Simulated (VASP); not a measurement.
# Sb (R-3m) in VASP: single point with LDA

Aim: the single point of Sb with LDA.

All numbers are computed with VASP 6.6.1; they aren't measurements. Logs are shortened: lines on timing, memory, paths and dates and some standing lists are left out, and cuts for length are marked.

**1. The cell of the first run**

Symmetry: R-3m, No. 166, trigonal system. The conventional cell has a = 4.292 Å, b = 4.292 Å, c = 10.952 Å, α = 90.00°, β = 90.00°, γ = 120.00°. Sb (site symmetry 3m) has 6 Sb at 2.91 to 3.26 Å within 3.8 Å.

**2. Single point, LDA**

The input, INCAR:

```
SYSTEM = Sb
ALGO = Normal
EDIFF = 1E-6
ENCUT = 500
GGA_COMPAT = .FALSE.
ISIF = 2
ISMEAR = -1
LASPH = .TRUE.
LCHARG = .FALSE.
LREAL = .FALSE.
LWAVE = .FALSE.
NBANDS = 22
NELM = 120
PREC = Accurate
SIGMA = 0.08
```

The input, KPOINTS:

```
k-points
0
G
  14 14 14
  0 0 0
```

The input, POSCAR:

```
Sb
1.0
    2.1459428109      1.2389606595      3.6507488395
   -2.1459428109      1.2389606595      3.6507488395
    0.0000000000     -2.4779213191      3.6507488395
Sb
2
Direct
    0.2362872332      0.2362872332      0.2362872332
    0.7637127668      0.7637127668      0.7637127668
```

Potentials or basis: VASP PAW LDA potentials, release 64 (Sb_d_GW).

Command:

```sh
cat potpaw_LDA.64/Sb_d_GW/POTCAR > POTCAR
mpirun -np 1 vasp_std > vasp.out
```

OUTCAR:

```text
SYSTEM = Sb
   EDIFF = 1E-6
   ENCUT = 500
   ISIF = 2
   ISMEAR = -1
   LASPH = .TRUE.
   LREAL = .FALSE.
   NELM = 120
   PREC = Accurate

 ion  position               nearest neighbor table
   1  0.236  0.236  0.236-   2 2.91   2 2.91   2 2.91   2 3.26   2 3.26   2 3.26
   2  0.764  0.764  0.764-   1 2.91   1 2.91   1 2.91   1 3.26   1 3.26   1 3.26

  LATTYP: Found a trigonal (rhomboedric) cell.
 ALAT       =     4.4122625888
 COS(alpha) =     0.5269102032

  Lattice vectors:

 A1 = (   2.1459428109,   1.2389606595,   3.6507488395)
 A2 = (  -2.1459428109,   1.2389606595,   3.6507488395)
 A3 = (   0.0000000000,  -2.4779213191,   3.6507488395)

Analysis of symmetry for initial positions (statically):
=====================================================================
 Subroutine PRICEL returns:
 Original cell was already a primitive cell.

 Routine SETGRP: Setting up the symmetry group for a
 trigonal (rhombohedral) supercell.

 Subroutine GETGRP returns: Found 12 space group operations
 (whereof 12 operations were pure point group operations)
 out of a pool of 12 trial point group operations.

The static configuration has the point symmetry D_3d.

Analysis of symmetry for dynamics (positions and initial velocities):
=====================================================================
 Subroutine PRICEL returns:
 Original cell was already a primitive cell.

 Routine SETGRP: Setting up the symmetry group for a
 trigonal (rhombohedral) supercell.

 Subroutine GETGRP returns: Found 12 space group operations
 (whereof 12 operations were pure point group operations)
 out of a pool of 12 trial point group operations.

The dynamic configuration has the point symmetry D_3d.

 Subroutine INISYM returns: Found 12 space group operations
 (whereof 12 operations are pure point group operations),
 and found     1 'primitive' translations

----------------------------------------------------------------------------------------

                                     Primitive cell

  volume of cell :      58.2383

  direct lattice vectors                    reciprocal lattice vectors
     2.145942811  1.238960660  3.650748839     0.232997821  0.134521355  0.091305469
    -2.145942811  1.238960660  3.650748839    -0.232997821  0.134521355  0.091305469
     0.000000000 -2.477921319  3.650748839     0.000000000 -0.269042710  0.091305469

  length of vectors
     4.412262589  4.412262589  4.412262589     0.284113830  0.284113830  0.284113830

  position of ions in fractional coordinates (direct lattice)
     0.236287233  0.236287233  0.236287233
     0.763712767  0.763712767  0.763712767

  ion indices of the primitive-cell ions
   primitive index   ion index
                 1           1
                 2           2

----------------------------------------------------------------------------------------

 KPOINTS: k-points

Automatic generation of k-mesh.
 Grid dimensions read from file:
 generate k-points for:   14   14   14

 Generating k-lattice:

  Cartesian coordinates                     Fractional coordinates (reciprocal lattice)
     0.016642702  0.009608668  0.006521819     0.071428571  0.000000000  0.000000000
    -0.016642702  0.009608668  0.006521819     0.000000000  0.071428571  0.000000000
     0.000000000 -0.019217336  0.006521819     0.000000000  0.000000000  0.071428571

  Length of vectors
     0.020293845  0.020293845  0.020293845

  Shift w.r.t. Gamma in fractional coordinates (k-lattice)
     0.000000000  0.000000000  0.000000000

 Subroutine IBZKPT returns following result:
 ===========================================

 Found    288 irreducible k-points:

 Following reciprocal coordinates:
            Coordinates               Weight
  0.000000  0.000000  0.000000      1.000000
  0.071429  0.000000  0.000000      6.000000
  0.142857  0.000000  0.000000      6.000000
  0.214286  0.000000  0.000000      6.000000
  0.285714  0.000000  0.000000      6.000000
  0.357143  0.000000  0.000000      6.000000
[... 16 lines left out ...]
  0.214286  0.142857  0.000000     12.000000
  0.285714  0.142857 -0.000000     12.000000
 [... further k-points ...]
   k-points           NKPTS =    288   k-points in BZ     NKDIM =    288   number of bands    NBANDS=     22
   number of dos      NEDOS =    301   number of ions     NIONS =      2
   total plane-waves  NPLWV =  32768
   dimension x,y,z NGX =    32 NGY =   32 NGZ =   32
   dimension x,y,z NGXF=    64 NGYF=   64 NGZF=   64
   ions per type =               2
   NGX,Y,Z   is equivalent  to a cutoff of  12.06, 12.06, 12.06 a.u.
   NGXF,Y,Z  is equivalent  to a cutoff of  24.11, 24.11, 24.11 a.u.
 SYSTEM =  Sb
   PREC   = accura    normal or accurate (medium, high low for compatibility)
   ISTART =      0    job   : 0-new  1-cont  2-samecut
   ICHARG =      2    charge: 1-file 2-atom 10-const
   ISPIN  =      1    spin polarized calculation?
   LNONCOLLINEAR =      F non collinear calculations
   LSORBIT =      F    spin-orbit coupling
   LASPH  =      T    aspherical Exc in radial PAW
   ENCUT  =  500.0 eV  36.75 Ry    6.06 a.u.   8.04  8.04  8.04*2*pi/ulx,y,z
   NELM   =    120;   NELMIN=  2; NELMDL= -5     # of ELM steps
   EDIFF  = 0.1E-05   stopping-criterion for ELM
   LREAL  =      F    real-space projection
   EDIFFG = 0.1E-04   stopping-criterion for IOM
   NSW    =      0    number of steps for IOM
   IBRION =     -1    ionic relax: 0-MD 1-quasi-New 2-CG
   NFREE  =      0    steps in history (QN), initial steepest desc. (CG)
   ISIF   =      2    stress and relaxation
   ISYM   =      2    0-nonsym 1-usesym 2-fastsym
   POTIM  = 0.5000    time-step for ionic-motion
   TEBEG  =    0.0;   TEEND  =   0.0 temperature during run
   PSTRESS=    0.0 pullay stress
   NELECT =      30.0000    total number of electrons
   NUPDOWN=      -1.0000    fix difference up-down
   EMIN   =  10.00;   EMAX   =-10.00  energy-range for DOS
   EFERMI =   0.00;   METHOD = LEGACY
   ISMEAR =    -1;   SIGMA  =   0.08  broadening in eV -4-tet -1-fermi 0-gaus
   EFERMI_NEDOS =   21; number of points for ismear=-14 and -15
   IALGO  =     38    algorithm
   IMIX   =      4    mixing-type and parameters
     AMIX     =   0.40;   BMIX     =  1.00
     AMIX_MAG =   1.60;   BMIX_MAG =  1.00
  volume/ion in A,a.u.               =      29.12       196.51
  Fermi-wavevector in a.u.,A,eV,Ry     =   1.312338  2.479959 23.432367  1.722230
  Thomas-Fermi vector in A             =   2.442737
   LORBIT       =      0    0 simple, 1 ext, 2 COOP (PROOUT), +10 PAW based schemes
   GGA     = CA    functional components
   LHFCALC =     F    Hartree Fock is set to
   AEXX    =    0.0000 exact exchange contribution
   IVDW    =     0    specifies the selected vdW correction
   LEPSILON=     F    determine dielectric tensor
   LRPA    =     F    only Hartree local field effects (RPA)
 non-spin polarized calculation
  energy-cutoff  :      500.00
  volume of cell :       58.24
 maximum number of plane-waves:      1496
   NGX = 17   NGY = 17   NGZ = 17

 number of electron      29.9999988 magnetization

 Free energy of the ion-electron system (eV)
  ---------------------------------------------------
  ext. energy  EPLUGINS =         0.00000000
  ---------------------------------------------------
  free energy    TOTEN  =        -9.64626590 eV

  energy without entropy =       -9.64001421  energy(sigma->0) =       -9.64314006

 E-fermi :   5.4296     XC(G=0): -10.3306

 val. band max:        5.4104361774   @ k =   0.5000   0.5000   0.5000
 cond. band min:       5.5452890441   @ k =   0.4286   0.3571   0.3571
 fundamental gap:      0.1348528668
 Fermi energy:         5.4296170394

 k-point     1 :       0.0000    0.0000    0.0000
  band No.  band energies     occupation
      1     -23.8694      2.00000
      2     -23.8694      2.00000
      3     -23.7707      2.00000
      4     -23.7707      2.00000
      5     -23.7515      2.00000
      6     -23.6494      2.00000
[... 14 lines left out ...]
     21      10.6583      0.00000
     22      12.0392      0.00000

 k-point     2 :       0.0714    0.0000    0.0000
  band No.  band energies     occupation
      1     -23.8667      2.00000
      2     -23.8661      2.00000
      3     -23.7694      2.00000
      4     -23.7689      2.00000
      5     -23.7500      2.00000
      6     -23.6509      2.00000
[... 14 lines left out ...]
     21      10.5699      0.00000
     22      12.5264      0.00000

 k-point     3 :       0.1429    0.0000    0.0000
  band No.  band energies     occupation
      1     -23.8590      2.00000
      2     -23.8564      2.00000
      3     -23.7660      2.00000
      4     -23.7637      2.00000
      5     -23.7456      2.00000
      6     -23.6552      2.00000
[... 14 lines left out ...]
     21      10.7863      0.00000
     22      13.5606      0.00000

 k-point     4 :       0.2143    0.0000    0.0000
  band No.  band energies     occupation
      1     -23.8469      2.00000
      2     -23.8407      2.00000
      3     -23.7608      2.00000
      4     -23.7554      2.00000
      5     -23.7384      2.00000
      6     -23.6621      2.00000
[... 14 lines left out ...]
     21      11.2758      0.00000
     22      14.8688      0.00000

 k-point     5 :       0.2857    0.0000    0.0000
  band No.  band energies     occupation
      1     -23.8318      2.00000
      2     -23.8202      2.00000
      3     -23.7545      2.00000
      4     -23.7446      2.00000
      5     -23.7289      2.00000
      6     -23.6731      2.00000
[... 417 lines left out ...]
 k-point    22 :       0.1429    0.1429    0.0000
  band No.  band energies     occupation
      1     -23.8679      2.00000
      2     -23.8421      2.00000
      3     -23.7691      2.00000
      4     -23.7597      2.00000
      5     -23.7431      2.00000
      6     -23.6585      2.00000
[... 14 lines left out ...]
     21      11.4623      0.00000
     22      12.9592      0.00000

 k-point    23 :       0.2143    0.1429    0.0000
  band No.  band energies     occupation
      1     -23.8643      2.00000
      2     -23.8276      2.00000
      3     -23.7673      2.00000
      4     -23.7538      2.00000
      5     -23.7374      2.00000
      6     -23.6651      2.00000
[... 14 lines left out ...]
     21      11.9181      0.00000
     22      13.4191      0.00000

 k-point    24 :       0.2857    0.1429   -0.0000
  band No.  band energies     occupation
      1     -23.8552      2.00000
      2     -23.8104      2.00000
      3     -23.7624      2.00000
      4     -23.7472      2.00000
      5     -23.7293      2.00000
      6     -23.6749      2.00000
[... 14 lines left out ...]
     21      12.5373      0.00000
     22      14.4043      0.00000

 [... further k-points ...]

------------------------ aborting loop because EDIFF is reached ----------------------------------------

  FORCE on cell =-STRESS in cart. coord.  units (eV):
  Direction    XX          YY          ZZ          XY          YZ          ZX
  --------------------------------------------------------------------------------------
  -------------------------------------------------------------------------------------
  Total        0.0017661      0.0017661     -0.0102827      0.0000000      0.0000000      0.0000000
  in kB        0.0485858      0.0485858     -0.2828850      0.0000000      0.0000000      0.0000000
  external PRESSURE =      -0.0619045 kB  Pullay stress =       0.0000000 kB

 VOLUME and BASIS-vectors are now :
 -----------------------------------------------------------------------------
  energy-cutoff  :      500.00
  volume of cell :       58.24
      direct lattice vectors                 reciprocal lattice vectors
     2.145942811  1.238960660  3.650748839     0.232997821  0.134521355  0.091305469
    -2.145942811  1.238960660  3.650748839    -0.232997821  0.134521355  0.091305469
     0.000000000 -2.477921319  3.650748839     0.000000000 -0.269042710  0.091305469

 POSITION                                       TOTAL-FORCE (eV/Angst)
 -----------------------------------------------------------------------------------
      0.00000     -0.00000      2.58788         0.000000     -0.000000      0.011084
      0.00000     -0.00000      8.36437         0.000000      0.000000     -0.011084
 -----------------------------------------------------------------------------------
    total drift:                               -0.000000      0.000000     -0.000000

  FREE ENERGIE OF THE ION-ELECTRON SYSTEM (eV)
  ---------------------------------------------------
  free  energy   TOTEN  =        -9.6462659013 eV

  energy  without entropy=       -9.6400142092  energy(sigma->0) =       -9.64314006
```

Run time: 3.3 min. Hardware: 1 thread of Intel Xeon 6975P-C (Granite Rapids), shared host; peak memory 0.43 GiB.

What came out:

```yaml
Free_energy: -9.6463 eV
Pressure: 0.0 GPa
Largest_force: 0.011 eV/Å
Band_gap_on_the_k_mesh: zero (bands 15 and 16 overlap by 0.32 eV)
```

Forces on the atoms (eV/Å):
```
Sb   0.000  0.000  0.011
Sb   0.000  0.000 -0.011
```

Caveat: spin-orbit coupling is left out, which moves the levels of the heavy elements.

The gap in the log of VASP goes by the Fermi energy; the results here count the filled bands.